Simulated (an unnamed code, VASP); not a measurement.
Two plane-wave programs on Cl

```xyz
1
Lattice="2.0574 -3.0495 0.0071 2.0574 3.0495 0.0071 -1.3071 0.0000 1.9234" Properties=species:S:1:pos:R:3 pbc="T T T"
Cl    1.4038    0.0000    0.9688
```

Alike in both runs: task single point; functional PBEsol; k mesh 14 × 14 × 22; occupations gaussian, width 0.1 eV; no spin polarisation.

|  | VASP | unnamed code |
| --- | --- | --- |
| version | VASP 6.6.1 | unnamed code |
| potentials or method | VASP PAW PBE potentials, release 64 (Cl) | scalar-relativistic, plane waves, PAW |
| plane-wave cutoff (eV) | 520 | 420 |
| valence electrons in the cell | 7 | 7 |

```csv
,VASP,unnamed code,unnamed code less VASP
gap on the k mesh at the Fermi level (eV),none,none,-
pressure (GPa),-2.1,-2.0,+0.09
"traceless stress, the component that is largest in VASP (GPa)",3.45,3.43,-0.011
```

VASP's potentials were made for PBE, not for PBEsol. A gap of «none» marks a metal or a gap that the smearing closes.
